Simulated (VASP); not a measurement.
A run of VASP 6.6.1 is set up as follows.

INCAR

```
SYSTEM = MgPtS3
ALGO = Normal
EDIFF = 1E-6
ENCUT = 600
GGA = PE
GGA_COMPAT = .False.
ISIF = 2
ISMEAR = 0
LASPH = .True.
LCHARG = .False.
LREAL = .False.
LWAVE = .False.
NBANDS = 41
NELM = 120
PREC = Accurate
SIGMA = 0.15
```

Contents of KPOINTS:

```
k-points
0
Gamma
  2 2 2
  0 0 0
```

POSCAR

```
MgPtS3
1.0
    3.1308234087      1.8075817378      5.6119540420
   -3.1308234087      1.8075817378      5.6119540420
    0.0000000000     -3.6151634756      5.6119540420
Mg Pt S
2 2 6
Direct
    0.1400746345      0.1400746345      0.1400746345
    0.8599253655      0.8599253655      0.8599253655
    0.3412582708      0.3412582708      0.3412582708
    0.6587417292      0.6587417292      0.6587417292
    0.5429696606      0.2778865159      0.9407304279
    0.2778865159      0.9407304279      0.5429696606
    0.9407304279      0.5429696606      0.2778865159
    0.4570303394      0.7221134841      0.0592695721
    0.0592695721      0.4570303394      0.7221134841
    0.7221134841      0.0592695721      0.4570303394
```

Potentials or basis: VASP PAW PBE potentials, release 64 (Mg, Pt, S).

Command:

```console
$ cat potpaw_PBE.64/Mg/POTCAR potpaw_PBE.64/Pt/POTCAR potpaw_PBE.64/S/POTCAR > POTCAR
$ mpirun -np 1 vasp_std > vasp.out
```

What does it give for the band gap on the k mesh?

1.33 eV (least direct gap 1.51 eV).

Predict the largest force.

0.042 eV/Å.

Stress tensor (GPa, compression positive):
```
-0.22  0.00  0.00
 0.00 -0.22  0.00
 0.00  0.00 -0.32
```

Caveat: the k points lie up to 0.61 Å⁻¹ apart; spin-orbit coupling is left out, which moves the levels of the heavy elements. A k mesh can miss the band edges.

Run time: the PBE single point behind this (10 atoms in its input) took 73 s (wall time) on one MPI rank of Intel Xeon 8481C. The host was shared with other jobs.
